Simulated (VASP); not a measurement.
# PtSe2S in VASP: a series of runs

Runs on PtSe2S. Level: PBE+D3(BJ). Tasks: single point.

All numbers are computed with VASP 6.6.1; they aren't measurements. Logs are shortened: lines on timing, memory, paths and dates and some standing lists are left out, and cuts for length are marked.

### Step 1. The cell of the first run

The cell holds a slab with vacuum, 4 atoms: a = 3.707 Å, b = 3.707 Å, c = 19.649 Å, α = 90.00°, β = 90.00°, γ = 120.00°.

### Step 2. Single point, PBE+D3(BJ), collinear spin

INCAR reads:

```
  PREC = Accurate
  ENCUT = 400
  EDIFF = 1E-6
  ISMEAR = 0
  SIGMA = 0.05
  LREAL = False
  LASPH = True
  NELM = 200
  ALGO = Normal
  ISIF = 2
  LWAVE = False
  LCHARG = False
  ISPIN = 2
  MAGMOM = 0 0 0 2
  LORBIT = 11
  LMAXMIX = 4
  LDIPOL = True
  IDIPOL = 3
  DIPOL = 0.5 0.5 0.339
  GGA = PE
  IVDW = 12
  NBANDS = 26
  GGA_COMPAT = False
  NELMDL = -8
```

KPOINTS reads:

```
Automatic mesh
0
Gamma
  9 9 1
```

POSCAR reads:

```
PtSe2S
1.0
    3.7070357926      0.0000000000      0.0000000000
   -1.8535178963      3.2103871691      0.0000000000
    0.0000000000      0.0000000000     19.6490807299
Se Pt S
2 1 1
Direct
    0.6666666667      0.3333333333      0.2035718645
    0.3333333333      0.6666666667      0.3383914404
    0.0000000000      0.0000000000      0.2709816524
    0.5555555556      0.4444444444      0.5424722345
```

Potentials or basis: VASP PAW PBE potentials, release 64 (Se, Pt, S).

Command:

```console
> cat potpaw_PBE.64/Se/POTCAR potpaw_PBE.64/Pt/POTCAR potpaw_PBE.64/S/POTCAR > POTCAR
> mpirun -np 1 vasp_std > vasp.out
```

OUTCAR:

```text
PREC = Accurate
   ENCUT = 400
   EDIFF = 1E-6
   ISMEAR = 0
   LREAL = False
   LASPH = True
   NELM = 200
   ISIF = 2
   ISPIN = 2
   LORBIT = 11
   GGA = PE
   IVDW = 12
   NELMDL = -8
 IVDW          = 12

 ion  position               nearest neighbor table
   1  0.667  0.333  0.204-   3 2.52   3 2.52   3 2.52
   2  0.333  0.667  0.338-   3 2.52   3 2.52   3 2.52
   3  0.000  0.000  0.271-   1 2.52   1 2.52   1 2.52   2 2.52   2 2.52   2 2.52
   4  0.556  0.444  0.542-

  LATTYP: Found a hexagonal cell.
 ALAT       =     3.7070357926
 C/A-ratio  =     5.3004831432

  Lattice vectors:

 A1 = (   3.7070357926,   0.0000000000,   0.0000000000)
 A2 = (  -1.8535178963,   3.2103871691,   0.0000000000)
 A3 = (   0.0000000000,   0.0000000000,  19.6490807299)

Analysis of symmetry for initial positions (statically):
=====================================================================
 Subroutine PRICEL returns:
 Original cell was already a primitive cell.

 Routine SETGRP: Setting up the symmetry group for a
 hexagonal supercell.

 Subroutine GETGRP returns: Found  2 space group operations
 (whereof  2 operations were pure point group operations)
 out of a pool of 24 trial point group operations.

The static configuration has the point symmetry C_1h.

Analysis of symmetry for dynamics (positions and initial velocities):
=====================================================================
 Subroutine PRICEL returns:
 Original cell was already a primitive cell.

 Routine SETGRP: Setting up the symmetry group for a
 hexagonal supercell.

 Subroutine GETGRP returns: Found  2 space group operations
 (whereof  2 operations were pure point group operations)
 out of a pool of 24 trial point group operations.

The dynamic configuration has the point symmetry C_1h.

Analysis of structural, dynamic, and magnetic symmetry:
=====================================================================
 Subroutine PRICEL returns:
 Original cell was already a primitive cell.

 Routine SETGRP: Setting up the symmetry group for a
 hexagonal supercell.

 Subroutine GETGRP returns: Found  2 space group operations
 (whereof  2 operations were pure point group operations)
 out of a pool of 24 trial point group operations.

The overall configuration has the point symmetry C_1h.

 Subroutine INISYM returns: Found  2 space group operations
 (whereof  2 operations are pure point group operations),
 and found     1 'primitive' translations

----------------------------------------------------------------------------------------

                                     Primitive cell

  volume of cell :     233.8441

  direct lattice vectors                    reciprocal lattice vectors
     3.707035793  0.000000000  0.000000000     0.269757309  0.155744455  0.000000000
    -1.853517896  3.210387169  0.000000000     0.000000000  0.311488910  0.000000000
     0.000000000  0.000000000 19.649080730     0.000000000  0.000000000  0.050892966

  length of vectors
     3.707035793  3.707035793 19.649080730     0.311488910  0.311488910  0.050892966

  position of ions in fractional coordinates (direct lattice)
     0.666666667  0.333333333  0.203571864
     0.333333333  0.666666667  0.338391440
     0.000000000  0.000000000  0.270981652
     0.555555556  0.444444444  0.542472235

  ion indices of the primitive-cell ions
   primitive index   ion index
                 1           1
                 2           2
                 3           3
                 4           4

----------------------------------------------------------------------------------------

 KPOINTS: Automatic mesh

Automatic generation of k-mesh.
 Grid dimensions read from file:
 generate k-points for:    9    9    1

 Generating k-lattice:

  Cartesian coordinates                     Fractional coordinates (reciprocal lattice)
     0.029973034  0.017304939  0.000000000     0.111111111 -0.000000000  0.000000000
     0.000000000  0.034609879  0.000000000     0.000000000  0.111111111  0.000000000
     0.000000000  0.000000000  0.050892966     0.000000000  0.000000000  1.000000000

  Length of vectors
     0.034609879  0.034609879  0.050892966

  Shift w.r.t. Gamma in fractional coordinates (k-lattice)
     0.000000000  0.000000000  0.000000000

 Subroutine IBZKPT returns following result:
 ===========================================

 Found     25 irreducible k-points:

 Following reciprocal coordinates:
            Coordinates               Weight
  0.000000  0.000000  0.000000      1.000000
  0.111111 -0.000000  0.000000      4.000000
 -0.111111  0.111111  0.000000      2.000000
  0.222222  0.000000  0.000000      4.000000
 -0.222222  0.222222  0.000000      2.000000
  0.333333  0.000000  0.000000      4.000000
[... 16 lines left out ...]
 -0.222222 -0.444444  0.000000      4.000000
  0.444444  0.333333  0.000000      4.000000
   k-points           NKPTS =     25   k-points in BZ     NKDIM =     25   number of bands    NBANDS=     26
   number of dos      NEDOS =    301   number of ions     NIONS =      4
   total plane-waves  NPLWV =  73728
   dimension x,y,z NGX =    24 NGY =   24 NGZ =  128
   dimension x,y,z NGXF=    48 NGYF=   48 NGZF=  256
   ions per type =               2   1   1
   NGX,Y,Z   is equivalent  to a cutoff of  10.76, 10.76, 10.83 a.u.
   NGXF,Y,Z  is equivalent  to a cutoff of  21.53, 21.53, 21.66 a.u.
 SYSTEM =  unknown system
   PREC   = accura    normal or accurate (medium, high low for compatibility)
   ISTART =      0    job   : 0-new  1-cont  2-samecut
   ICHARG =      2    charge: 1-file 2-atom 10-const
   ISPIN  =      2    spin polarized calculation?
   LNONCOLLINEAR =      F non collinear calculations
   LSORBIT =      F    spin-orbit coupling
   LASPH  =      T    aspherical Exc in radial PAW
   ENCUT  =  400.0 eV  29.40 Ry    5.42 a.u.   6.05  6.05 32.04*2*pi/ulx,y,z
   NELM   =    200;   NELMIN=  2; NELMDL= -8     # of ELM steps
   EDIFF  = 0.1E-05   stopping-criterion for ELM
   LREAL  =      F    real-space projection
   EDIFFG = 0.1E-04   stopping-criterion for IOM
   NSW    =      0    number of steps for IOM
   IBRION =     -1    ionic relax: 0-MD 1-quasi-New 2-CG
   NFREE  =      0    steps in history (QN), initial steepest desc. (CG)
   ISIF   =      2    stress and relaxation
   ISYM   =      2    0-nonsym 1-usesym 2-fastsym
   POTIM  = 0.5000    time-step for ionic-motion
   TEBEG  =    0.0;   TEEND  =   0.0 temperature during run
   PSTRESS=    0.0 pullay stress
   NELECT =      28.0000    total number of electrons
   NUPDOWN=      -1.0000    fix difference up-down
   EMIN   =  10.00;   EMAX   =-10.00  energy-range for DOS
   EFERMI =   0.00;   METHOD = LEGACY
   ISMEAR =     0;   SIGMA  =   0.05  broadening in eV -4-tet -1-fermi 0-gaus
   EFERMI_NEDOS =   21; number of points for ismear=-14 and -15
   IALGO  =     38    algorithm
   IMIX   =      4    mixing-type and parameters
     AMIX     =   0.40;   BMIX     =  1.00
     AMIX_MAG =   1.60;   BMIX_MAG =  1.00
  volume/ion in A,a.u.               =      58.46       394.51
  Fermi-wavevector in a.u.,A,eV,Ry     =   0.806898  1.524816  8.858543  0.651085
  Thomas-Fermi vector in A             =   1.915417
   LORBIT       =     11    0 simple, 1 ext, 2 COOP (PROOUT), +10 PAW based schemes
   GGA     = PE    functional components
   LHFCALC =     F    Hartree Fock is set to
   AEXX    =    0.0000 exact exchange contribution
   IVDW    =    12    specifies the selected vdW correction
   LEPSILON=     F    determine dielectric tensor
   LRPA    =     F    only Hartree local field effects (RPA)
 spin polarized calculation
 Gauss-broadening in eV      SIGMA  =   0.05
  energy-cutoff  :      400.00
  volume of cell :      233.84
 maximum number of plane-waves:      4308
   NGX = 13   NGY = 13   NGZ = 65

 dipolmoment           0.000000      0.000000     -0.018926 electrons x Angstroem

 number of electron      28.0000001 magnetization       1.9999482

 dipolmoment           0.000000      0.000000      0.047034 electrons x Angstroem

 Free energy of the ion-electron system (eV)
  ---------------------------------------------------
  ext. energy  EPLUGINS =         0.00000000
  ---------------------------------------------------
  free energy    TOTEN  =       -15.84046929 eV

  energy without entropy =      -15.83644739  energy(sigma->0) =      -15.83845834

 E-fermi :  -1.8514     XC(G=0):  -4.6556

 val. band max:       -1.8709120172   @ k =  -0.2222   0.2222   0.0000
 cond. band min:      -1.8510273520   @ k =   0.2222   0.0000   0.0000
 fundamental gap:      0.0198846651
 Fermi energy:        -1.8514117988

 spin component 1

 k-point     1 :       0.0000    0.0000    0.0000
  band No.  band energies     occupation
      1     -16.2568      1.00000
      2     -14.4914      1.00000
      3     -14.2024      1.00000
      4      -7.3563      1.00000
      5      -7.3032      1.00000
      6      -7.3021      1.00000
[... 685 lines left out ...]
     25       7.2859      0.00000
     26       7.4096      0.00000

 [... further k-points ...]

 spin component 2

 k-point     1 :       0.0000    0.0000    0.0000
  band No.  band energies     occupation
      1     -16.2467      1.00000
      2     -14.4785      1.00000
      3     -12.3102      1.00000
      4      -7.3455      1.00000
      5      -7.2980      1.00000
      6      -7.2978      1.00000
[... 685 lines left out ...]
     25       7.5419      0.00000
     26       7.7531      0.00000

 [... further k-points ...]

------------------------ aborting loop because EDIFF is reached ----------------------------------------

 vacuum level on the upper side and lower side of the slab       (xc-potential included)         0.244        -0.428

 Edisp (eV)   -1.06114

 E8    (eV) :    -0.4685

  FORCE on cell =-STRESS in cart. coord.  units (eV):
  Direction    XX          YY          ZZ          XY          YZ          ZX
  --------------------------------------------------------------------------------------
  -------------------------------------------------------------------------------------
  Total      -1.26676    -1.26915    -0.53827    -0.00206     0.00934    -0.01619
  in kB      -8.67920    -8.69553    -3.68792    -0.01415     0.06402    -0.11089
  external pressure =       -7.02 kB  Pullay stress =        0.00 kB

 VOLUME and BASIS-vectors are now :
 -----------------------------------------------------------------------------
  energy-cutoff  :      400.00
  volume of cell :      233.84
      direct lattice vectors                 reciprocal lattice vectors
     3.707035793  0.000000000  0.000000000     0.269757309  0.155744455  0.000000000
    -1.853517896  3.210387169  0.000000000     0.000000000  0.311488910  0.000000000
     0.000000000  0.000000000 19.649080730     0.000000000  0.000000000  0.050892966

 POSITION                                       TOTAL-FORCE (eV/Angst)
 -----------------------------------------------------------------------------------
      1.85352      1.07013      4.00000         0.000165     -0.000095     -0.005280
     -0.00000      2.14026      6.64908         0.006922     -0.003996      0.058110
      0.00000      0.00000      5.32454        -0.002373      0.001370      0.055000
      1.23568      1.42684     10.65908        -0.004714      0.002722     -0.107830
 -----------------------------------------------------------------------------------
    total drift:                               -0.000023      0.000013      0.000585

  FREE ENERGIE OF THE ION-ELECTRON SYSTEM (eV)
  ---------------------------------------------------
  free  energy   TOTEN  =       -16.9016052709 eV

  energy  without entropy=      -16.8975833686  energy(sigma->0) =      -16.89959432

 vacuum level on the upper side and lower side of the slab         4.182         3.470

 total charge

# of ion       s       p       d       tot
------------------------------------------
    1        1.477   2.250   0.057   3.783
    2        1.480   2.240   0.057   3.777
    3        0.677   0.699   7.995   9.372
    4        1.405   2.068   0.000   3.473
--------------------------------------------------
tot          5.039   7.257   8.109  20.404

 magnetization (x)

# of ion       s       p       d       tot
------------------------------------------
    1        0.000   0.009  -0.000   0.009
    2        0.001   0.010   0.000   0.011
    3       -0.000   0.002   0.004   0.006
    4        0.030   1.153   0.000   1.183
--------------------------------------------------
tot          0.031   1.174   0.004   1.209
```

Wall time 18 min (1 thread of Oxide Virtual Turin-like, shared host); peak memory 0.39 GiB.

What came out:

| Property | Result |
| --- | --- |
| Free energy | -16.9016 eV |
| Largest force | 0.108 eV/Å |
| Band gap on the k mesh | zero (filled and empty bands overlap) |
| Net moment | 2.00 μB per cell |
| Site moments | Se +0.01; Pt +0.01; S +1.18 μB |
| Valence electrons inside the program's atomic spheres | Se 3.78; Pt 9.37; S 3.47 |
| Dispersion energy per atom | -0.265 eV |

Forces on the atoms (eV/Å):
```
Se   0.000  0.000 -0.005
Se   0.007 -0.004  0.058
Pt  -0.002  0.001  0.055
S   -0.005  0.003 -0.108
```

Levels at points of the mesh, in eV from the Fermi level:
Spin up:
```csv
k point,band 11,band 12,band 13,band 14,band 15,band 16,band 17,band 18,band 19,band 20
"(0.00, 0.00, 0.00)",-0.95,-0.43,-0.43,-0.36,-0.36,2.61,2.61,4.31,5.09,5.37
```
Spin down:
```tsv
k point	band 10	band 11	band 12	band 13	band 14	band 15	band 16	band 17
(0.00, 0.00, 0.00)	-1.10	-0.35	-0.35	-0.21	1.36	1.36	2.61	2.61
```

Caveat: spin-orbit coupling is left out, which moves the levels of the heavy elements.

(Part 1 of 2 ends here.)

The gap in the log of VASP goes by the Fermi energy; the results here count the filled bands.